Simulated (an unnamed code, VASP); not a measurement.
## Two plane-wave programs on Zr3O

INCAR

```
  ALGO = Normal
  EDIFF = 1E-6
  ENCUT = 520
  GGA = PS
  ISIF = 2
  ISMEAR = 0
  LASPH = T
  LCHARG = F
  LREAL = F
  LWAVE = F
  NBANDS = 52
  NELM = 100
  PREC = Accurate
  SIGMA = 0.15
```

Contents of KPOINTS:

```
k-points
0
Gamma
  12 12 8
```

POSCAR

```
Zr3O
1.0
    5.1367206727      0.0000000000      0.0000000000
   -2.5683603364      4.4485305947      0.0000000000
    0.0000000000      0.0000000000      5.3621703820
Zr O
6 2
Direct
    0.3393912867      0.0000000000      0.0000000000
    0.3393912867      0.3393912867      0.5000000000
    0.0000000000      0.3393912867      0.0000000000
    0.6606087133      0.0000000000      0.5000000000
    0.6606087133      0.6606087133      0.0000000000
    0.0000000000      0.6606087133      0.5000000000
    0.3333333333      0.6666666667      0.2500000000
    0.6666666667      0.3333333333      0.7500000000
```

Input for the unnamed code:

```yaml
crystal:
  lattice:
    - [5.1367206727, 0.0, 0.0]
    - [-2.5683603364, 4.4485305947, 0.0]
    - [0.0, 0.0, 5.362170382]
  atoms:
    - { symbol: Zr, position: [0.3393912867, 0.0, 0.0] }
    - { symbol: Zr, position: [0.3393912867, 0.3393912867, 0.5] }
    - { symbol: Zr, position: [0.0, 0.3393912867, 0.0] }
    - { symbol: Zr, position: [0.6606087133, 0.0, 0.5] }
    - { symbol: Zr, position: [0.6606087133, 0.6606087133, 0.0] }
    - { symbol: Zr, position: [0.0, 0.6606087133, 0.5] }
    - { symbol: O, position: [0.3333333333, 0.6666666667, 0.25] }
    - { symbol: O, position: [0.6666666667, 0.3333333333, 0.75] }
basis:
  ecutwfc: 420
kpoints:
  mp_grid: { grid: [12, 12, 8] }
hamiltonian:
  xc: pbesol
scf:
  occupations: { method: gaussian, width: 0.15 }
output:
  forces: true
  stress: true
  eigenvalues: true
  write_density: true
  write_potential: true
  elf: true
  volumetric_format: npy
```

Change from the starting cell: strain -0.080 along x and y, +0.040 along z, atoms carried along.

Alike in both runs: task single point; functional PBEsol; k mesh 12 × 12 × 8; occupations gaussian, width 0.15 eV; no spin polarisation.

|  | VASP | unnamed code |
| --- | --- | --- |
| version | VASP 6.6.1 | unnamed code |
| potentials or method | VASP PAW PBE potentials, release 64 (Zr_sv, O) | scalar-relativistic, plane waves, PAW |
| plane-wave cutoff (eV) | 520 | 420 |
| valence electrons in the cell | 84 | 84 |

|  | VASP | unnamed code | unnamed code less VASP |
| --- | --- | --- | --- |
| gap on the k mesh at the Fermi level (eV) | none | none | - |
| pressure (GPa) | 24.8 | 24.5 | -0.34 |
| traceless stress, the component that is largest in VASP (GPa) | -10.36 | -10.37 | -0.010 |
| rms of the force components (eV/Å) | 0.331 | 0.321 | -0.0106 |

VASP's potentials were made for PBE, not for PBEsol. Atom by atom the forces differ by 0.011 eV/Å (rms over components). A gap of «none» marks a metal or a gap that the smearing closes.

Run times:

|  | unnamed code | VASP |
| --- | --- | --- |
| wall time | 15 s | not given |
| run on | 2 threads | 1 core |
| processor | Intel Xeon 6975P-C (Granite Rapids) | Intel Xeon 6975P-C (Granite Rapids) |
| launch command | `dft run input.yaml --threads 2 --pin off --max-ram 5120MiB --backend cpu --events-out ev --progress --plain --runs-dir out` | `mpirun -np 1 vasp_std > vasp.out` |

Each time is that of a single run on a shared host, so it is rough. A run may also have computed things that aren't shown. The unnamed code was a development build. These times show the scale of the cost.
